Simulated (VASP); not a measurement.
Input of a VASP 6.6.1 run:

The input INCAR:

```
PREC     = Accurate       # precision mode
ENCUT    = 520            # plane-wave cutoff, eV
EDIFF    = 1E-8           # SCF threshold, eV
ISMEAR   = -1             # smearing method
SIGMA    = 0.03           # smearing width, eV
LREAL    = False          # projectors in reciprocal space
LASPH    = True           # aspherical terms in the spheres
NELM     = 80             # most SCF steps
ALGO     = Normal         # electronic algorithm
ISIF     = 2              # what is computed and relaxed
LWAVE    = False          # write WAVECAR
LCHARG   = False          # write CHGCAR
GGA      = CA             # functional
LEFG     = True         
NBANDS   = 18             # bands
```

Contents of KPOINTS:

```
Automatic mesh
0
Gamma
  13 13 7
```

Contents of POSCAR:

```
Sc
1.0
    3.3087978973      0.0330879790      0.0330879790
   -1.6257439182      2.8489590455      0.0121110409
    0.0526800000      0.0526800000      5.2680000000
Sc
2
Direct
    0.3333333333      0.6666666667      0.2500000000
    0.6666666667      0.3333333333      0.7500000000
```

Potentials or basis: VASP PAW LDA potentials, release 64 (Sc_sv).

Launch:

```sh
$ cat potpaw_LDA.64/Sc_sv/POTCAR > POTCAR
$ mpirun -np 1 vasp_std > vasp.out
```

(1) What does it give for the band gap on the k mesh?

(2) Estimate the largest force.

Answers

(1) zero (bands 11 and 12 overlap by 1.19 eV).

(2) 0.019 eV/Å.

Caveat: the cell differs from its parent crystal (equal xy, yz and zx shear strains of +2 %); the cell stands under tension; without QUAD_EFG the Cq values of the log hold for a quadrupole moment of 1 mb, not for the nuclei.

Time and hardware: the VASP run behind this (2 atoms in its input) took 6.6 min on one MPI rank of Intel Xeon Platinum 8375C (Ice Lake). The host was shared with other jobs, which can slow a run.
